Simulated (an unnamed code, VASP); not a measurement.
# Mg2Sn in VASP and in the unnamed code

```
Sn Mg
1.0
     0.00000    3.48133    3.48133
     3.48133    0.00000    3.48133
     3.48133    3.48133    0.00000
Sn Mg
1 2
Direct
  0.00000 0.00000 0.00000
  0.25000 0.25000 0.25000
  0.75000 0.75000 0.75000
```

Change from the starting cell: hydrostatic strain +3.0%.

Alike in both runs: task single point; functional HSE06; k mesh 4 × 4 × 4; occupations fermi-dirac, width 0.02 eV; no spin polarisation.

|  | VASP | unnamed code |
| --- | --- | --- |
| version | VASP 6.6.1 | unnamed code |
| potentials or method | VASP PAW PBE potentials, release 64 (Sn_d, Mg) | plane waves, PAW |
| plane-wave cutoff (eV) | 520 | 420 |
| valence electrons in the cell | 18 | 34 |

```csv
,VASP,unnamed code,unnamed code less VASP
pressure (GPa),-3.3,-3.2,+0.02
```

The functional is the same, so the differences come from potentials, cutoffs and numerics. VASP's potentials hold 18 valence electrons a cell and the unnamed code's 34, so a difference there can come from the potentials and not from the codes. The unnamed code's warnings: stress exchange threshold loose, stress scf threshold loose.

The k mesh is coarse, so the values compare programs but aren't converged.

Time and hardware:

- unnamed code: 33 s of wall time on 1 NVIDIA H100 GPU, with 2 threads of an AMD EPYC 7R13 (Zen 3).

Each time is that of a single run on a host shared with other jobs, which can slow it. A run may also have computed things that aren't shown. The unnamed code was a development build.
